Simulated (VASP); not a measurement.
# Ta3SiC2 (P4/mmm) in VASP: single point with PBE

Aim: the single point of Ta3SiC2 with PBE.

Program: VASP 6.6.1. These are calculated values, not measurements. Logs are shortened: lines on timing, memory, paths and dates and some standing lists are left out, and cuts for length are marked.

**1. The cell of the first run**

Symmetry: P4/mmm, No. 123, tetragonal system. The conventional cell has a = 2.834 Å, b = 2.834 Å, c = 10.408 Å, α = 90.00°, β = 90.00°, γ = 90.00°. Ta (site symmetry 4mm) has 4 C at 2.30 Å and 1 Si at 2.54 Å and 5 Ta at 2.66 to 2.83 Å within 3.0 Å. Ta (site symmetry 4/mmm) has 8 C at 2.52 Å and 6 Ta at 2.66 to 2.83 Å within 3.3 Å. Si (site symmetry 4/mmm) has 2 Ta at 2.54 Å and 4 Si at 2.83 Å within 3.4 Å. Within 3.1 Å of C (site symmetry 4mm) lie 8 Ta at 2.30 to 2.52 Å and 5 C at 2.83 to 3.06 Å.

**2. Single point, PBE**

File POSCAR:

```
Ta3SiC2
1.0
    2.8338065272      0.0000000000      0.0000000000
    0.0000000000      2.8338065272      0.0000000000
    0.0000000000      0.0000000000     10.4082660981
Ta Si C
3 1 2
Direct
    0.0000000000      0.0000000000      0.7557842016
    0.0000000000      0.0000000000      0.2442157984
    0.0000000000      0.0000000000      0.5000000000
    0.0000000000      0.0000000000      0.0000000000
    0.5000000000      0.5000000000      0.3530193875
    0.5000000000      0.5000000000      0.6469806125
```

File INCAR.step1:

```
SYSTEM = Ta3SiC2
PREC = Accurate
ENCUT = 520
EDIFF = 1E-6
ISMEAR = 0
SIGMA = 0.1
LREAL = .FALSE.
LASPH = .TRUE.
NELM = 120
ALGO = Normal
ISIF = 2
LWAVE = .FALSE.
LCHARG = .TRUE.
LMAXMIX = 4
GGA = PE
NBANDS = 32
GGA_COMPAT = .FALSE.
NEDOS = 2001
LORBIT = 11
```

File KPOINTS.step1:

```
regular mesh
0
G
  14 14 4
  0 0 0
```

File INCAR.step2:

```
SYSTEM = Ta3SiC2
PREC = Accurate
ENCUT = 520
EDIFF = 1E-6
ISMEAR = -5
SIGMA = 0.1
LREAL = .FALSE.
LASPH = .TRUE.
NELM = 120
ALGO = Normal
ISIF = 2
LWAVE = .FALSE.
LCHARG = .FALSE.
LMAXMIX = 4
GGA = PE
LORBIT = 11
NBANDS = 32
NEDOS = 2001
ICHARG = 11
GGA_COMPAT = .FALSE.
```

File KPOINTS.step2:

```
regular mesh
0
G
  21 21 6
  0 0 0
```

Potentials or basis: VASP PAW PBE potentials, release 64 (Ta_pv, Si, C).

Launch:

```sh
$ cat potpaw_PBE.64/Ta_pv/POTCAR potpaw_PBE.64/Si/POTCAR potpaw_PBE.64/C/POTCAR > POTCAR
$ cp INCAR.step1 INCAR
$ cp KPOINTS.step1 KPOINTS
$ mpirun -np 1 vasp_std > vasp.out
$ cp INCAR.step2 INCAR
$ cp KPOINTS.step2 KPOINTS
$ mpirun -np 1 vasp_std > vasp.out
```

OUTCAR:

```text
SYSTEM = Ta3SiC2
   PREC = Accurate
   ENCUT = 520
   EDIFF = 1E-6
   ISMEAR = -5
   LREAL = .FALSE.
   LASPH = .TRUE.
   NELM = 120
   ISIF = 2
   GGA = PE
   LORBIT = 11
   ICHARG = 11

 ion  position               nearest neighbor table
   1  0.000  0.000  0.756-   6 2.30   6 2.30   6 2.30   6 2.30   4 2.54   3 2.66
   2  0.000  0.000  0.244-   5 2.30   5 2.30   5 2.30   5 2.30   4 2.54   3 2.66
   3  0.000  0.000  0.500-   5 2.52   6 2.52   5 2.52   6 2.52   5 2.52   6 2.52   5 2.52   6 2.52
                             1 2.66   2 2.66
   4  0.000  0.000  0.000-   1 2.54   2 2.54
   5  0.500  0.500  0.353-   2 2.30   2 2.30   2 2.30   2 2.30   3 2.52   3 2.52   3 2.52   3 2.52

   6  0.500  0.500  0.647-   1 2.30   1 2.30   1 2.30   1 2.30   3 2.52   3 2.52   3 2.52   3 2.52

  LATTYP: Found a simple tetragonal cell.
 ALAT       =     2.8338065272
 C/A-ratio  =     3.6728922734

  Lattice vectors:

 A1 = (   2.8338065272,   0.0000000000,   0.0000000000)
 A2 = (   0.0000000000,   2.8338065272,   0.0000000000)
 A3 = (   0.0000000000,   0.0000000000,  10.4082660981)

Analysis of symmetry for initial positions (statically):
=====================================================================
 Subroutine PRICEL returns:
 Original cell was already a primitive cell.

 Routine SETGRP: Setting up the symmetry group for a
 simple tetragonal supercell.

 Subroutine GETGRP returns: Found 16 space group operations
 (whereof 16 operations were pure point group operations)
 out of a pool of 16 trial point group operations.

The static configuration has the point symmetry D_4h.

Analysis of symmetry for dynamics (positions and initial velocities):
=====================================================================
 Subroutine PRICEL returns:
 Original cell was already a primitive cell.

 Routine SETGRP: Setting up the symmetry group for a
 simple tetragonal supercell.

 Subroutine GETGRP returns: Found 16 space group operations
 (whereof 16 operations were pure point group operations)
 out of a pool of 16 trial point group operations.

The dynamic configuration has the point symmetry D_4h.

 Subroutine INISYM returns: Found 16 space group operations
 (whereof 16 operations are pure point group operations),
 and found     1 'primitive' translations

----------------------------------------------------------------------------------------

                                     Primitive cell

  volume of cell :      83.5832

  direct lattice vectors                    reciprocal lattice vectors
     2.833806527  0.000000000  0.000000000     0.352882242  0.000000000  0.000000000
     0.000000000  2.833806527  0.000000000     0.000000000  0.352882242  0.000000000
     0.000000000  0.000000000 10.408266098     0.000000000  0.000000000  0.096077482

  length of vectors
     2.833806527  2.833806527 10.408266098     0.352882242  0.352882242  0.096077482

  position of ions in fractional coordinates (direct lattice)
     0.000000000  0.000000000  0.755784202
     0.000000000  0.000000000  0.244215798
     0.000000000  0.000000000  0.500000000
     0.000000000  0.000000000  0.000000000
     0.500000000  0.500000000  0.353019387
     0.500000000  0.500000000  0.646980613

  ion indices of the primitive-cell ions
   primitive index   ion index
                 1           1
                 2           2
                 3           3
                 4           4
                 5           5
                 6           6

----------------------------------------------------------------------------------------

 KPOINTS: regular mesh

Automatic generation of k-mesh.
 Grid dimensions read from file:
 generate k-points for:   21   21    6

 Generating k-lattice:

  Cartesian coordinates                     Fractional coordinates (reciprocal lattice)
     0.016803916  0.000000000  0.000000000     0.047619048  0.000000000  0.000000000
     0.000000000  0.016803916  0.000000000     0.000000000  0.047619048  0.000000000
     0.000000000  0.000000000  0.016012914     0.000000000  0.000000000  0.166666667

  Length of vectors
     0.016803916  0.016803916  0.016012914

  Shift w.r.t. Gamma in fractional coordinates (k-lattice)
     0.000000000  0.000000000  0.000000000

 TETIRR: Found   3963 inequivalent tetrahedra from    15876

 Subroutine IBZKPT returns following result:
 ===========================================

 Found    264 irreducible k-points:

 Following reciprocal coordinates:
            Coordinates               Weight
  0.000000  0.000000  0.000000      1.000000
  0.047619  0.000000  0.000000      4.000000
  0.095238  0.000000  0.000000      4.000000
  0.142857  0.000000  0.000000      4.000000
  0.190476  0.000000  0.000000      4.000000
  0.238095  0.000000  0.000000      4.000000
[... 16 lines left out ...]
  0.142857  0.095238  0.000000      8.000000
  0.190476  0.095238  0.000000      8.000000
 [... further k-points ...]
   k-points           NKPTS =    264   k-points in BZ     NKDIM =    264   number of bands    NBANDS=     32
   number of dos      NEDOS =   2001   number of ions     NIONS =      6
   total plane-waves  NPLWV =  46080
   dimension x,y,z NGX =    24 NGY =   24 NGZ =   80
   dimension x,y,z NGXF=    48 NGYF=   48 NGZF=  160
   ions per type =               3   1   2
   NGX,Y,Z   is equivalent  to a cutoff of  14.08, 14.08, 12.78 a.u.
   NGXF,Y,Z  is equivalent  to a cutoff of  28.16, 28.16, 25.56 a.u.
 SYSTEM =  Ta3SiC2
   PREC   = accura    normal or accurate (medium, high low for compatibility)
   ISTART =      0    job   : 0-new  1-cont  2-samecut
   ICHARG =     11    charge: 1-file 2-atom 10-const
   ISPIN  =      1    spin polarized calculation?
   LNONCOLLINEAR =      F non collinear calculations
   LSORBIT =      F    spin-orbit coupling
   LASPH  =      T    aspherical Exc in radial PAW
   ENCUT  =  520.0 eV  38.22 Ry    6.18 a.u.   5.27  5.27 19.35*2*pi/ulx,y,z
   NELM   =    120;   NELMIN=  2; NELMDL=  0     # of ELM steps
   EDIFF  = 0.1E-05   stopping-criterion for ELM
   LREAL  =      F    real-space projection
   EDIFFG = 0.1E-04   stopping-criterion for IOM
   NSW    =      0    number of steps for IOM
   IBRION =     -1    ionic relax: 0-MD 1-quasi-New 2-CG
   NFREE  =      0    steps in history (QN), initial steepest desc. (CG)
   ISIF   =      2    stress and relaxation
   ISYM   =      2    0-nonsym 1-usesym 2-fastsym
   POTIM  = 0.5000    time-step for ionic-motion
   TEBEG  =    0.0;   TEEND  =   0.0 temperature during run
   PSTRESS=    0.0 pullay stress
   NELECT =      45.0000    total number of electrons
   NUPDOWN=      -1.0000    fix difference up-down
   EMIN   =  10.00;   EMAX   =-10.00  energy-range for DOS
   EFERMI =   0.00;   METHOD = LEGACY
   ISMEAR =    -5;   SIGMA  =   0.10  broadening in eV -4-tet -1-fermi 0-gaus
   EFERMI_NEDOS =   21; number of points for ismear=-14 and -15
   IALGO  =     38    algorithm
   IMIX   =      4    mixing-type and parameters
     AMIX     =   0.40;   BMIX     =  1.00
     AMIX_MAG =   1.60;   BMIX_MAG =  1.00
  volume/ion in A,a.u.               =      13.93        94.01
  Fermi-wavevector in a.u.,A,eV,Ry     =   1.331801  2.516739 24.132579  1.773694
  Thomas-Fermi vector in A             =   2.460785
   LORBIT       =     11    0 simple, 1 ext, 2 COOP (PROOUT), +10 PAW based schemes
   GGA     = PE    functional components
   LHFCALC =     F    Hartree Fock is set to
   AEXX    =    0.0000 exact exchange contribution
   IVDW    =     0    specifies the selected vdW correction
   LEPSILON=     F    determine dielectric tensor
   LRPA    =     F    only Hartree local field effects (RPA)
 non-spin polarized calculation
 Fermi weights with tetrahedron method with Bloechl corrections
  energy-cutoff  :      520.00
  volume of cell :       83.58
 maximum number of plane-waves:      2287
 NGX is ok and might be reduce to    24

 number of electron      44.9999999 magnetization

 Free energy of the ion-electron system (eV)
  ---------------------------------------------------
  ext. energy  EPLUGINS =         0.00000000
  ---------------------------------------------------
  free energy    TOTEN  =       -56.69102443 eV

  energy without entropy =      -56.69102443  energy(sigma->0) =      -56.69102443

 E-fermi :   6.6621     XC(G=0): -12.1442

 val. band max:        6.7511033746   @ k =   0.4286   0.2857   0.5000
 cond. band min:       6.6502619302   @ k =   0.4762   0.1905   0.3333
 fundamental gap:     -0.1008414444
 Fermi energy:         6.6620743128

 k-point     1 :       0.0000    0.0000    0.0000
  band No.  band energies     occupation
      1     -28.4490      2.00000
      2     -27.7442      2.00000
      3     -27.5062      2.00000
      4     -27.5062      2.00000
      5     -27.2973      2.00000
      6     -27.1169      2.00000
[... 24 lines left out ...]
     31      11.6662      0.00000
     32      11.7540      0.00000

 k-point     2 :       0.0476    0.0000    0.0000
  band No.  band energies     occupation
      1     -28.4459      2.00000
      2     -27.7418      2.00000
      3     -27.5275      2.00000
      4     -27.5043      2.00000
      5     -27.2954      2.00000
      6     -27.1388      2.00000
[... 24 lines left out ...]
     31      11.5606      0.00000
     32      11.8519      0.00000

 k-point     3 :       0.0952    0.0000    0.0000
  band No.  band energies     occupation
      1     -28.4371      2.00000
      2     -27.7352      2.00000
      3     -27.5888      2.00000
      4     -27.4989      2.00000
      5     -27.2896      2.00000
      6     -27.2023      2.00000
[... 24 lines left out ...]
     31      11.6814      0.00000
     32      11.9429      0.00000

 k-point     4 :       0.1429    0.0000    0.0000
  band No.  band energies     occupation
      1     -28.4231      2.00000
      2     -27.7289      2.00000
      3     -27.6796      2.00000
      4     -27.4905      2.00000
      5     -27.3005      2.00000
      6     -27.2890      2.00000
[... 24 lines left out ...]
     31      11.7285      0.00000
     32      11.9735      0.00000

 k-point     5 :       0.1905    0.0000    0.0000
  band No.  band energies     occupation
      1     -28.4053      2.00000
      2     -27.8105      2.00000
      3     -27.7039      2.00000
      4     -27.4797      2.00000
      5     -27.4236      2.00000
      6     -27.4104      2.00000
[... 584 lines left out ...]
     31      11.5245      0.00000
     32      12.8644      0.00000

 k-point    22 :       0.0952    0.0952    0.0000
  band No.  band energies     occupation
      1     -28.4253      2.00000
      2     -27.7262      2.00000
      3     -27.5856      2.00000
      4     -27.5766      2.00000
      5     -27.2819      2.00000
      6     -27.1999      2.00000
[... 24 lines left out ...]
     31      11.7275      0.00000
     32      12.1880      0.00000

 k-point    23 :       0.1429    0.0952    0.0000
  band No.  band energies     occupation
      1     -28.4115      2.00000
      2     -27.7203      2.00000
      3     -27.6715      2.00000
      4     -27.5718      2.00000
      5     -27.2925      2.00000
      6     -27.2811      2.00000
[... 24 lines left out ...]
     31      11.9191      0.00000
     32      12.2761      0.00000

 k-point    24 :       0.1905    0.0952    0.0000
  band No.  band energies     occupation
      1     -28.3938      2.00000
      2     -27.8020      2.00000
      3     -27.6949      2.00000
      4     -27.5605      2.00000
      5     -27.4146      2.00000
      6     -27.4016      2.00000
[... 24 lines left out ...]
     31      11.8232      0.00000
     32      11.9093      0.00000

 [... further k-points ...]

------------------------ aborting loop because EDIFF is reached ----------------------------------------

  FORCE on cell =-STRESS in cart. coord.  units (eV):
  Direction    XX          YY          ZZ          XY          YZ          ZX
  --------------------------------------------------------------------------------------
  -------------------------------------------------------------------------------------
  Total        0.2237446      0.2237446      0.8951675      0.0000000     -0.0000000      0.0000000
  in kB        4.2888853      4.2888853     17.1591639      0.0000000     -0.0000000      0.0000000
  external PRESSURE =       8.5789781 kB  Pullay stress =       0.0000000 kB

 VOLUME and BASIS-vectors are now :
 -----------------------------------------------------------------------------
  energy-cutoff  :      520.00
  volume of cell :       83.58
      direct lattice vectors                 reciprocal lattice vectors
     2.833806527  0.000000000  0.000000000     0.352882242  0.000000000  0.000000000
     0.000000000  2.833806527  0.000000000     0.000000000  0.352882242  0.000000000
     0.000000000  0.000000000 10.408266098     0.000000000  0.000000000  0.096077482

 POSITION                                       TOTAL-FORCE (eV/Angst)
 -----------------------------------------------------------------------------------
      0.00000      0.00000      7.86640         0.000000      0.000000     -0.013390
      0.00000      0.00000      2.54186        -0.000000      0.000000      0.013390
      0.00000      0.00000      5.20413         0.000000     -0.000000      0.000000
      0.00000      0.00000      0.00000         0.000000     -0.000000      0.000000
      1.41690      1.41690      3.67432         0.000000      0.000000      0.034451
      1.41690      1.41690      6.73395         0.000000     -0.000000     -0.034451
 -----------------------------------------------------------------------------------
    total drift:                               -0.000000      0.000000     -0.000000

  FREE ENERGIE OF THE ION-ELECTRON SYSTEM (eV)
  ---------------------------------------------------
  free  energy   TOTEN  =       -56.6910244307 eV

  energy  without entropy=      -56.6910244307  energy(sigma->0) =      -56.69102443

 total charge

# of ion       s       p       d       tot
------------------------------------------
    1        0.348   6.192   2.504   9.044
    2        0.348   6.192   2.504   9.044
    3        0.315   6.168   2.491   8.975
    4        0.827   0.776   0.000   1.603
    5        0.845   1.493   0.000   2.338
    6        0.845   1.493   0.000   2.338
--------------------------------------------------
tot          3.528  22.314   7.499  33.342
```

It took 13 min on 1 thread of Oxide Virtual Turin-like, shared host; peak memory 0.62 GiB.

What came out:

```
Valence electrons inside the program's atomic spheres : Ta 9.04, 8.97 (each value once); Si 1.60; C 2.34
```

Caveat: spin-orbit coupling is left out, which moves the levels of the heavy elements; an odd number of electrons without spin polarisation forces a metal; a magnetic or distorted state may lie lower.
